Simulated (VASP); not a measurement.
**ErH: single point with PBEsol**

Crystal: ErH.

```
CELL_PARAMETERS angstrom
0.00000 2.43585 2.43585
2.43585 0.00000 2.43585
2.43585 2.43585 0.00000
ATOMIC_POSITIONS crystal
Er 0.00000 0.00000 0.00000
H 0.50000 0.50000 0.50000
```

* Program: VASP 6.6.1
* Task: single point
* Functional: PBEsol
* Potentials or basis: VASP PAW PBE potentials, release 64 (Er, H)
* Cutoff: 520 eV
* k mesh: 8 × 8 × 8
* Occupations: fermi-dirac, width 0.15 eV
* Spin: collinear spin, ferromagnetic start
* Starting moments: [2.1, 0.0] μB
* Dipole correction: no
* Further INCAR settings: ALGO = Normal; EDIFF = 1e-06; NBANDS = 22

```
Pressure                                              : -1.3 GPa
Net moment                                            : 2.38 μB per cell
Site moments                                          : Er +2.40; H -0.00 μB
Valence electrons inside the program's atomic spheres : Er 19.70; H 0.51
```

Levels at points of the mesh, in eV from the Fermi level:
Spin up:
```
           k point  band 10  band 11  band 12  band 13  band 14  band 15  band 16  band 17
(0.00, 0.00, 0.00)    -1.68    -1.68    -1.68     2.57     2.57     2.57     5.11     5.11
(0.50, 0.00, 0.00)    -1.96    -1.82    -1.82    -1.67     1.95     1.95     6.94     7.14
(0.50, 0.50, 0.00)    -1.82    -1.81    -1.81    -0.71     2.50     7.13     7.89     7.89
```
Spin down:
```tsv
k point	band 8	band 9	band 10	band 11	band 12	band 13
(0.00, 0.00, 0.00)	-0.23	-0.12	-0.12	-0.12	-0.06	2.72
(0.50, 0.00, 0.00)	-0.42	-0.22	-0.08	0.06	0.06	0.26
(0.50, 0.50, 0.00)	-0.41	-0.41	-0.06	0.03	0.03	0.26
```

Wall time 68 s on 1 thread of Intel(R) Xeon(R) Platinum 8488C (Sapphire Rapids), on a shared host, peak memory 0.2 GiB.

Caveat: the magnetic or orbital state may not be the lowest; the PAW data sets were made with another functional, which shifts forces and pressure a little; spin-orbit coupling is left out, which moves the levels of the heavy elements; without U or exact exchange the f levels are misplaced, which can close gaps and shift moments and volumes. The state reached can hang on the start; a lower one may exist.
